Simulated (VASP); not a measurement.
# TaSi5B2 (P-3m1) in VASP: notebook

The runs below take TaSi5B2 through relaxation of cell and atoms, single point, with PBE.

All numbers are computed with VASP 6.6.1; they aren't measurements. Logs are shortened: lines on timing, memory, paths and dates and some standing lists are left out, and cuts for length are marked.

## Step 1: The cell of the first run

Symmetry: P-3m1, No. 164, trigonal system. Conventional cell: a = 4.039 Å, b = 4.039 Å, c = 7.815 Å, α = 90.00°, β = 90.00°, γ = 120.00°. Within 2.9 Å of Ta (site symmetry -3m) lie 2 Si at 2.19 Å and 6 B at 2.65 Å. Si (site symmetry 3m) has 12 Si at 2.35 to 3.09 Å and 1 B at 2.95 Å within 3.1 Å. Within 2.3 Å of Si (site symmetry 3m) lie 1 Si at 1.72 Å and 1 Ta at 2.19 Å. Within 2.4 Å of Si (site symmetry -3m) lie 8 Si at 1.72 to 2.35 Å. B (site symmetry 3m) has 10 Si at 2.51 to 3.53 Å and 3 Ta at 2.65 Å and 3 B at 3.44 Å within 3.6 Å.

The cell was generated, and may not be a known phase.

## Step 2: Relaxation of cell and atoms, PBE

File INCAR:

```
  ALGO = Normal
  EDIFF = 1E-6
  EDIFFG = -0.08
  ENCUT = 600
  GGA = PE
  IBRION = 2
  ISIF = 3
  ISMEAR = 0
  LASPH = T
  LCHARG = F
  LREAL = F
  LWAVE = F
  NELM = 80
  NSW = 36
  PREC = Accurate
  SIGMA = 0.2
```

File KPOINTS:

```
k-points
0
Gamma
  5 5 2
```

File POSCAR:

```
TaSi5B2
1.0
    4.0393899900      0.0000000000      0.0000000000
   -2.0196949900      3.4982143400      0.0000000000
    0.0000000000      0.0000000000      7.8154659200
Ta Si B
1 5 2
Direct
    0.0000000000      0.0000000000      0.5000000000
    0.3333333300      0.6666666700      0.0386824800
    0.6666666700      0.3333333300      0.9613175200
    0.0000000000      0.0000000000      0.2200422600
    0.0000000000      0.0000000000      0.7799577400
    0.0000000000      0.0000000000      0.0000000000
    0.3333333300      0.6666666700      0.6614261000
    0.6666666700      0.3333333300      0.3385739000
```

Potentials or basis: VASP PAW PBE potentials, release 64 (Ta_pv, Si, B).

The run is started by

```
> cat potpaw_PBE.64/Ta_pv/POTCAR potpaw_PBE.64/Si/POTCAR potpaw_PBE.64/B/POTCAR > POTCAR
> mpirun -np 1 vasp_std > vasp.out
```

OUTCAR:

```text
EDIFF = 1E-6
   EDIFFG = -0.08
   ENCUT = 600
   GGA = PE
   IBRION = 2
   ISIF = 3
   ISMEAR = 0
   LASPH = T
   LREAL = F
   NELM = 80
   NSW = 36
   PREC = Accurate

 ion  position               nearest neighbor table
   1  0.000  0.000  0.500-   4 2.19   5 2.19   7 2.65   8 2.65   7 2.65   8 2.65   8 2.65   7 2.65

   2  0.333  0.667  0.039-   6 2.35   6 2.35   6 2.35   3 2.41   3 2.41   3 2.41   4 2.73   4 2.73
                             4 2.73   5 3.09   5 3.09   5 3.09
   3  0.667  0.333  0.961-   6 2.35   6 2.35   6 2.35   2 2.41   2 2.41   2 2.41   5 2.73   5 2.73
                             5 2.73   4 3.09   4 3.09   4 3.09
   4  0.000  0.000  0.220-   6 1.72   1 2.19   8 2.51   8 2.51   8 2.51   2 2.73   2 2.73   2 2.73
                             3 3.09   3 3.09   3 3.09
   5  0.000  0.000  0.780-   6 1.72   1 2.19   7 2.51   7 2.51   7 2.51   3 2.73   3 2.73   3 2.73
                             2 3.09   2 3.09   2 3.09
   6  0.000  0.000  0.000-   4 1.72   5 1.72   2 2.35   3 2.35   2 2.35   3 2.35   3 2.35   2 2.35

   7  0.333  0.667  0.661-   5 2.51   5 2.51   5 2.51   1 2.65   1 2.65   1 2.65
   8  0.667  0.333  0.339-   4 2.51   4 2.51   4 2.51   1 2.65   1 2.65   1 2.65

  LATTYP: Found a hexagonal cell.
 ALAT       =     4.0393899900
 C/A-ratio  =     1.9348134098

  Lattice vectors:

 A1 = (   4.0393899900,   0.0000000000,   0.0000000000)
 A2 = (  -2.0196949900,   3.4982143400,   0.0000000000)
 A3 = (   0.0000000000,   0.0000000000,   7.8154659200)

Analysis of symmetry for initial positions (statically):
=====================================================================
 Subroutine PRICEL returns:
 Original cell was already a primitive cell.

 Routine SETGRP: Setting up the symmetry group for a
 hexagonal supercell.

 Subroutine GETGRP returns: Found 12 space group operations
 (whereof 12 operations were pure point group operations)
 out of a pool of 24 trial point group operations.

The static configuration has the point symmetry D_3d.

Analysis of symmetry for dynamics (positions and initial velocities):
=====================================================================
 Subroutine PRICEL returns:
 Original cell was already a primitive cell.

 Routine SETGRP: Setting up the symmetry group for a
 hexagonal supercell.

 Subroutine GETGRP returns: Found 12 space group operations
 (whereof 12 operations were pure point group operations)
 out of a pool of 24 trial point group operations.

The dynamic configuration has the point symmetry D_3d.

 Subroutine INISYM returns: Found 12 space group operations
 (whereof 12 operations are pure point group operations),
 and found     1 'primitive' translations

----------------------------------------------------------------------------------------

                                     Primitive cell

  volume of cell :     110.4376

  direct lattice vectors                    reciprocal lattice vectors
     4.039389990  0.000000000  0.000000000     0.247562133  0.142930064  0.000000000
    -2.019694990  3.498214340  0.000000000     0.000000000  0.285860128  0.000000000
     0.000000000  0.000000000  7.815465920     0.000000000  0.000000000  0.127951425

  length of vectors
     4.039389990  4.039389981  7.815465920     0.285860128  0.285860128  0.127951425

  position of ions in fractional coordinates (direct lattice)
     0.000000000  0.000000000  0.500000000
     0.333333330  0.666666670  0.038682480
     0.666666670  0.333333330  0.961317520
     0.000000000  0.000000000  0.220042260
     0.000000000  0.000000000  0.779957740
     0.000000000  0.000000000  0.000000000
     0.333333330  0.666666670  0.661426100
     0.666666670  0.333333330  0.338573900

  ion indices of the primitive-cell ions
   primitive index   ion index
                 1           1
                 2           2
                 3           3
                 4           4
                 5           5
                 6           6
                 7           7
                 8           8

[... 49 lines left out ...]
   ISMEAR =     0;   SIGMA  =   0.20  broadening in eV -4-tet -1-fermi 0-gaus
   EFERMI_NEDOS =   21; number of points for ismear=-14 and -15
   IALGO  =     38    algorithm
   IMIX   =      4    mixing-type and parameters
     AMIX     =   0.40;   BMIX     =  1.00
     AMIX_MAG =   1.60;   BMIX_MAG =  1.00
  volume/ion in A,a.u.               =      13.80        93.16
  Fermi-wavevector in a.u.,A,eV,Ry     =   1.137024  2.148664 17.589939  1.292824
  Thomas-Fermi vector in A             =   2.273729
   LORBIT       =      0    0 simple, 1 ext, 2 COOP (PROOUT), +10 PAW based schemes
   GGA     = PE    functional components
   LHFCALC =     F    Hartree Fock is set to
   AEXX    =    0.0000 exact exchange contribution
   IVDW    =     0    specifies the selected vdW correction
   LEPSILON=     F    determine dielectric tensor
   LRPA    =     F    only Hartree local field effects (RPA)
 conjugate gradient relaxation of ions
 non-spin polarized calculation
 Gauss-broadening in eV      SIGMA  =   0.20
  energy-cutoff  :      600.00
  volume of cell :      110.44
 maximum number of plane-waves:      3704
   NGX = 17   NGY = 17   NGZ = 31

--------------------------------------- Ionic step        1  -------------------------------------------

 number of electron      36.9999999 magnetization

 Free energy of the ion-electron system (eV)
  ---------------------------------------------------
  ext. energy  EPLUGINS =         0.00000000
  ---------------------------------------------------
  free energy    TOTEN  =       -34.73564853 eV

  energy without entropy =      -34.63849364  energy(sigma->0) =      -34.68707109

------------------------ aborting loop because EDIFF is reached ----------------------------------------

  FORCE on cell =-STRESS in cart. coord.  units (eV):
  Direction    XX          YY          ZZ          XY          YZ          ZX
  --------------------------------------------------------------------------------------
  -------------------------------------------------------------------------------------
  Total       -4.9901279     -4.9901279     89.8160299     -0.0000000      0.0000000     -0.0000000
  in kB      -72.3944351    -72.3944348   1303.0088411     -0.0000001      0.0000000     -0.0000000
  external PRESSURE =     386.0733237 kB  Pullay stress =       0.0000000 kB
[... 107 lines left out ...]
  FREE ENERGIE OF THE ION-ELECTRON SYSTEM (eV)
  ---------------------------------------------------
  free  energy   TOTEN  =       -41.9436195451 eV

  energy  without entropy=      -41.8241923389  energy(sigma->0) =      -41.88390594

 E-fermi :   5.1076     XC(G=0):  -9.9767

 val. band max:        5.0564255082   @ k =   0.4000   0.0000   0.0000
 cond. band min:       5.1201505977   @ k =   0.4000   0.2000   0.5000
 fundamental gap:      0.0637250896
 Fermi energy:         5.1076077825

 k-point     1 :       0.0000    0.0000    0.0000
  band No.  band energies     occupation
      1     -29.8081      2.00000
      2     -29.8081      2.00000
      3     -29.8056      2.00000
      4      -9.1760      2.00000
      5      -5.6840      2.00000
      6      -5.2728      2.00000
[... 249 lines left out ...]
     22       6.9947      0.00000
     23       7.3966      0.00000

[... ionic steps 4 to 22 ...]

--------------------------------------- Ionic step       23  -------------------------------------------

 number of electron      36.9999999 magnetization

------------------------ aborting loop because EDIFF is reached ----------------------------------------
[... 79 lines left out ...]
--------------------------------------- Ionic step       25  -------------------------------------------

 number of electron      36.9999999 magnetization

 Free energy of the ion-electron system (eV)
  ---------------------------------------------------
  ext. energy  EPLUGINS =         0.00000000
  ---------------------------------------------------
  free energy    TOTEN  =       -50.69310838 eV

  energy without entropy =      -50.63858958  energy(sigma->0) =      -50.66584898

 E-fermi :   8.2099     XC(G=0): -11.3435

 val. band max:        8.1423585468   @ k =   0.2000   0.0000   0.5000
 cond. band min:       8.2313423184   @ k =   0.2000   0.0000   0.0000
 fundamental gap:      0.0889837715
 Fermi energy:         8.2099175067

 k-point     1 :       0.0000    0.0000    0.0000
  band No.  band energies     occupation
      1     -26.1604      2.00000
      2     -25.8192      2.00000
      3     -25.8192      2.00000
      4      -5.4312      2.00000
      5      -4.5451      2.00000
      6      -3.9235      2.00000
[... 284 lines left out ...]
  FREE ENERGIE OF THE ION-ELECTRON SYSTEM (eV)
  ---------------------------------------------------
  free  energy   TOTEN  =       -50.6931083798 eV

  energy  without entropy=      -50.6385895822  energy(sigma->0) =      -50.66584898

 reached required accuracy - stopping structural energy minimisation
```

Wall time 11 min (1 thread of Intel Xeon Platinum 8375C at 2.90GHz (Ice Lake), shared host); peak memory 0.28 GiB.

Results:

| Quantity | Value |
| --- | --- |
| Free energy | -50.6931 eV |
| Relaxed volume | 13.44 Å³/atom |
| Relaxed cell | a = 3.212 Å, b = 3.212 Å, c = 12.032 Å, α = 90.00°, β = 90.00°, γ = 120.00° |
| Space group after relaxing (to 0.1 Å) | P-3m1 (No. 164) |
| Energy gained by relaxing | 1994.7 meV/atom |
| Ionic steps | 25 |
| Pressure after relaxing | 0.1 GPa |
| Largest force after relaxing | 0.078 eV/Å |
| Band gap on the k mesh | zero (an odd number of electrons rules out a gap without spin polarisation) |

Forces in eV/Å, atoms in the order of the input:
```
Ta   0.000  0.000  0.000
Si   0.000  0.000  0.003
Si   0.000  0.000 -0.003
Si   0.000  0.000 -0.026
Si   0.000  0.000  0.026
Si   0.000  0.000  0.000
B    0.000  0.000 -0.078
B    0.000  0.000  0.078
```

Stress tensor (GPa, compression positive):
```
 0.18  0.00  0.00
 0.00  0.18  0.00
 0.00  0.00 -0.07
```

Step by step:
| step | energy change (eV) | largest force (eV/Å) | pressure (GPa) | volume (Å³) |
| --- | --- | --- | --- | --- |
| 1 | 0.0000 | 15.4207 | 38.61 | 110.44 |
| 2 | -7.2269 | 4.3223 | -4.72 | 160.16 |
| 3 | -7.2080 | 4.3015 | -4.68 | 160.99 |
| 4 | -9.4074 | 4.4316 | -2.43 | 149.85 |
| 5 | -9.4079 | 4.3426 | -2.83 | 150.52 |
| 6 | -11.0150 | 2.8207 | -1.81 | 139.90 |
| 7 | -12.5182 | 3.2300 | -1.63 | 127.67 |
| 8 | -14.2050 | 2.4192 | 5.46 | 104.54 |
| 9 | -15.3401 | 1.6555 | 1.29 | 105.49 |
| 10 | -15.4198 | 1.0874 | 0.22 | 105.35 |
| 11 | -15.8677 | 0.3468 | 3.76 | 105.42 |
| 12 | -15.8711 | 0.2906 | 3.30 | 105.45 |
| 13 | -15.8711 | 0.3014 | 3.41 | 105.44 |
| 14 | -15.8645 | 0.0772 | -4.22 | 111.46 |
| 15 | -15.9052 | 0.1796 | -0.43 | 108.25 |
| 16 | -15.9129 | 0.1327 | -0.21 | 108.04 |
| 17 | -15.9195 | 0.2945 | 0.32 | 107.56 |
| 18 | -15.9245 | 0.2480 | 0.14 | 107.61 |
| 19 | -15.9373 | 0.1610 | -0.36 | 107.78 |
| 20 | -15.9453 | 0.2069 | -1.18 | 108.09 |
| 21 | -15.9464 | 0.1749 | -0.91 | 107.98 |
| 22 | -15.9514 | 0.1525 | -0.60 | 107.78 |
| 23 | -15.9544 | 0.1230 | -0.11 | 107.49 |
| 24 | -15.9556 | 0.1119 | -0.07 | 107.49 |
| 25 | -15.9575 | 0.0783 | 0.09 | 107.51 |

Final structure:
```yaml
crystal:
  lattice:
    - [3.21209, 0.00000, 0.00000]
    - [-1.60604, 2.78175, 0.00000]
    - [0.00000, 0.00000, 12.03162]
  atoms:
    - { symbol: Ta, position: [0.00000, 0.00000, 0.50000] }
    - { symbol: Si, position: [0.33333, 0.66667, 0.13895] }
    - { symbol: Si, position: [0.66667, 0.33333, 0.86105] }
    - { symbol: Si, position: [0.00000, 0.00000, 0.28866] }
    - { symbol: Si, position: [0.00000, 0.00000, 0.71134] }
    - { symbol: Si, position: [0.00000, 0.00000, 0.00000] }
    - { symbol: B, position: [0.33333, 0.66667, 0.62557] }
    - { symbol: B, position: [0.66667, 0.33333, 0.37443] }
```

Caveat: the k points lie up to 0.45 Å⁻¹ apart in the final cell, too coarse for converged energies and pressures of a metal; a cell axis changed by over 15 % at a fixed basis, so the end point is rough; spin-orbit coupling is left out, which moves the levels of the heavy elements; an odd number of electrons without spin polarisation forces a metal; a magnetic or distorted state may lie lower; the relaxation stopped at a loose force limit of 0.08 eV/Å, so its end isn't a converged minimum.

(Part 1 of 2 ends here.)

The gap in the log of VASP goes by the Fermi energy; the results here count the filled bands.